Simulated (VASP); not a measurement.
Wanted: the native input for a VASP 6.6.1 run.

```yaml
Task: single point
Functional: PBEsol
Potentials_or_basis: VASP PAW PBE potentials, release 64 (Sn_d, O)
Cutoff: 520 eV
k_mesh: 1 × 1 × 1, shifted
Occupations: fermi-dirac, width 0.05 eV
Spin: collinear spin
Dipole_correction: no
Further_INCAR_settings: LREAL = Auto; ALGO = Normal; EDIFF = 1e-06; NBANDS = 354; ISYM = -1
```

The structure of Sn24O47 (a cell with a defect) lies in POSCAR:

```
Sn24O47
1.0
    9.5380920000      0.0000000000      0.0000000000
    0.0000000000      9.5380920000      0.0000000000
    0.0000000000      0.0000000000      9.6363030000
Sn O
24 47
Direct
    0.9998160000      0.0002030000      0.9998940000
    0.0001640000      0.9997340000      0.3328600000
    0.0002780000      0.9998850000      0.6669280000
    0.0007700000      0.4995220000      0.9998740000
    0.0001270000      0.5012530000      0.3332320000
    0.0001200000      0.5011250000      0.6666010000
    0.5004660000      0.9992130000      0.9999060000
    0.4989010000      0.9999070000      0.3331840000
    0.4987550000      0.9999140000      0.6665500000
    0.4988860000      0.5011290000      0.9998700000
    0.5021360000      0.4976660000      0.3346240000
    0.5024340000      0.4978320000      0.6650940000
    0.2498970000      0.2495950000      0.1665090000
    0.2476660000      0.2484940000      0.4999760000
    0.2502310000      0.2497800000      0.8335610000
    0.2507220000      0.7493550000      0.1666040000
    0.2492790000      0.7507840000      0.4998870000
    0.2506340000      0.7492580000      0.8331590000
    0.7497800000      0.2503300000      0.1658930000
    0.7503320000      0.2497460000      0.4999020000
    0.7496590000      0.2502030000      0.8339130000
    0.7502200000      0.7497690000      0.1662260000
    0.7515700000      0.7523900000      0.4998170000
    0.7504220000      0.7501230000      0.8332720000
    0.1525640000      0.1532870000      0.9998460000
    0.1520380000      0.1526880000      0.3328900000
    0.1521100000      0.1528330000      0.6671100000
    0.1551300000      0.6514010000      0.9999450000
    0.1529030000      0.6535790000      0.3329710000
    0.1532040000      0.6532490000      0.6666260000
    0.6535590000      0.1520320000      0.9999360000
    0.6489720000      0.1571980000      0.3336360000
    0.6483230000      0.1578100000      0.6658330000
    0.6523570000      0.6540720000      0.9995600000
    0.6562210000      0.6512720000      0.3347010000
    0.6559710000      0.6520960000      0.6649620000
    0.3458890000      0.3477160000      0.0002290000
    0.3478720000      0.3441640000      0.3348370000
    0.3487260000      0.3438260000      0.6650760000
    0.3485430000      0.8449150000      0.9998370000
    0.3466590000      0.8469290000      0.3331040000
    0.3463970000      0.8471630000      0.6668300000
    0.8479010000      0.3464920000      0.9998600000
    0.8421400000      0.3517670000      0.3339470000
    0.8428290000      0.3510550000      0.6662120000
    0.8466870000      0.8474950000      0.9999500000
    0.8471220000      0.8479740000      0.3326600000
    0.8472900000      0.8480610000      0.6669080000
    0.0962390000      0.4023290000      0.1675250000
    0.0953810000      0.4023640000      0.4999310000
    0.0970080000      0.4029220000      0.8323460000
    0.0971720000      0.9029650000      0.1661010000
    0.0963120000      0.9035310000      0.4999010000
    0.0970290000      0.9028320000      0.8336730000
    0.5977270000      0.4032400000      0.1648520000
    0.5967620000      0.4022480000      0.8349380000
    0.5971010000      0.9030160000      0.1674400000
    0.5975100000      0.9045000000      0.4998470000
    0.5976480000      0.9037380000      0.8322550000
    0.4028580000      0.0964790000      0.1659780000
    0.4015600000      0.0958430000      0.4998480000
    0.4029030000      0.0964180000      0.8339630000
    0.4043590000      0.5958400000      0.1691720000
    0.4032220000      0.5968840000      0.4998730000
    0.4042670000      0.5957080000      0.8305590000
    0.9027380000      0.0974350000      0.1672480000
    0.9022360000      0.0977470000      0.4998860000
    0.9026600000      0.0973690000      0.8325560000
    0.9036810000      0.5971930000      0.1658260000
    0.9041330000      0.5983980000      0.4999310000
    0.9036780000      0.5973010000      0.8338010000
```

These files were run (other wordings do the same):

INCAR

```
SYSTEM = Sn24O47
  ALGO = Normal
  EDIFF = 1E-6
  ENCUT = 520
  GGA = PS
  GGA_COMPAT = .FALSE.
  ISIF = 2
  ISMEAR = -1
  ISPIN = 2
  ISYM = -1
  KPAR = 1
  LASPH = .TRUE.
  LCHARG = .TRUE.
  LELF = .TRUE.
  LORBIT = 11
  LREAL = Auto
  LVHAR = .TRUE.
  LWAVE = .FALSE.
  MAGMOM = 0 0 0 0 0 0 0 0 0 0 0.667 0.667 0 0 0 0 0 0 0 0.667 0 0 0 0 0 0 0 0 0 0 0 0 0 0 0 0 0 0 0 0 0 0 0 0 0 0 0 0 0 0 0 0 0 0 0 0 0 0 0 0 0 0 0 0 0 0 0 0 0 0 0
  NBANDS = 354
  NELM = 200
  PREC = Accurate
  SIGMA = 0.05
```

KPOINTS

```
explicit points
1
Reciprocal
  0.25000000   0.25000000   0.25000000 1
```

Potentials or basis: VASP PAW PBE potentials, release 64 (Sn_d, O).

Run with:

```bash
$ cat potpaw_PBE.64/Sn_d/POTCAR potpaw_PBE.64/O/POTCAR > POTCAR
$ mpirun -np 4 vasp_std > vasp.out
```

Results of the run:

```
Pressure                                              : 1.2 GPa
Largest force                                         : 0.077 eV/Å
Band gap on the k mesh                                : 1.38 eV
Net moment                                            : 0.00 μB per cell
Valence electrons inside the program's atomic spheres : Sn 12.33, 12.35, 12.34, 12.27, 12.29 (each value once); O 5.04, 5.03, 5.02 (each value once)
```

Caveat: the PAW data sets were made with another functional, which shifts forces and pressure a little; spin-orbit coupling is left out, which moves the levels of the heavy elements.

Wall time 16 min on 4 MPI ranks on Intel(R) Xeon(R) Platinum 8259CL CPU @ 2.50GHz (Skylake/Cascade Lake), on a shared host, peak memory 0.48 GiB a rank.
